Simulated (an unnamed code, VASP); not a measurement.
## One calculation of SnSe, two programs

The input INCAR:

```
SYSTEM = SnSe
PREC     = Accurate       ! precision mode
ENCUT    = 600            ! plane-wave cutoff, eV
EDIFF    = 1E-6           ! SCF threshold, eV
ISMEAR   = -1             ! smearing method
SIGMA    = 0.05           ! smearing width, eV
LREAL    = .False.        ! projectors in reciprocal space
LASPH    = .True.         ! aspherical terms in the spheres
NELM     = 80             ! most SCF steps
ALGO     = Normal         ! electronic algorithm
ISIF     = 3              ! what is computed and relaxed
LWAVE    = .False.        ! write WAVECAR
LCHARG   = .False.        ! write CHGCAR
GGA      = VW             ! functional
IBRION   = 2              ! ionic algorithm
NSW      = 60             ! ionic steps
EDIFFG   = -0.01          ! ionic threshold
```

The input KPOINTS:

```
regular mesh
0
Gamma
  3 6 6
  0 0 0
```

The input POSCAR:

```
SnSe
1.0
   11.4200000000      0.0000000000      0.0000000000
    0.0000000000      4.1900000000      0.0000000000
    0.0000000000      0.0000000000      4.4600000000
Sn Se
4 4
Direct
    0.8770000000      0.7500000000      0.9090000000
    0.6230000000      0.2500000000      0.4090000000
    0.3770000000      0.7500000000      0.5910000000
    0.1230000000      0.2500000000      0.0910000000
    0.6430000000      0.7500000000      0.9840000000
    0.8570000000      0.2500000000      0.4840000000
    0.1430000000      0.7500000000      0.5160000000
    0.3570000000      0.2500000000      0.0160000000
```

The input input.yaml:

```yaml
crystal:
  lattice:
    - [11.42, 0.0, 0.0]
    - [0.0, 4.19, 0.0]
    - [0.0, 0.0, 4.46]
  atoms:
    - { symbol: Sn, position: [0.877, 0.75, 0.909] }
    - { symbol: Sn, position: [0.623, 0.25, 0.409] }
    - { symbol: Sn, position: [0.377, 0.75, 0.591] }
    - { symbol: Sn, position: [0.123, 0.25, 0.091] }
    - { symbol: Se, position: [0.643, 0.75, 0.984] }
    - { symbol: Se, position: [0.857, 0.25, 0.484] }
    - { symbol: Se, position: [0.143, 0.75, 0.516] }
    - { symbol: Se, position: [0.357, 0.25, 0.016] }
hamiltonian:
  xc: { exchange: slater, correlation: vwn5 }
  pseudopotentials: { kind: paw }
kpoints:
  mp_grid: { grid: [3, 6, 6] }
scf:
  occupations: { method: fermi_dirac, width: 0.05 }
output:
  forces: true
  stress: true
relax:
  f_tol: 0.01
  max_steps: 40
  cell: { stress_tol: 0.05 }
```

Alike in both runs: task relaxation of cell and atoms; functional SVWN5; k mesh 3 × 6 × 6; occupations fermi-dirac, width 0.05 eV; no spin polarisation.

|  | VASP | unnamed code |
| --- | --- | --- |
| version | VASP 6.6.1 | unnamed code |
| potentials or method | VASP PAW PBE potentials, release 64 (Sn_d, Se) | unnamed-code PAW |
| plane-wave cutoff (eV) | 600 | 420 |
| valence electrons in the cell | 80 | 120 |

|  | VASP | unnamed code | unnamed code less VASP |
| --- | --- | --- | --- |
| relaxed volume (Å³/atom) | 25.16 | 25.15 | -0.012 |
| relaxed length of the cell vector where the two differ most in proportion (Å) | 4.308 | 4.320 | +0.0123 |

VASP's potentials were made for PBE, not for SVWN5. VASP's potentials hold 80 valence electrons a cell and the unnamed code's 120, so a difference there can come from the potentials and not from the codes.

Noted on the unnamed code's run: the plane-wave basis is chosen anew once the cell has moved, so the energies of steps on either side of that aren't comparable.

Cost of the runs:

- unnamed code: 104 s of wall time on 2 threads of an Arm Neoverse V1, started by `dft run input.yaml --threads 2 --pin off --max-ram 5120MiB --backend cpu --events-out ev --progress --plain --runs-dir out`.

Each time is that of a single run on a host shared with other jobs, which can slow it. The unnamed code's time covers its whole relaxation, of 7 steps. The unnamed code was a development build. These times show the scale of the cost.
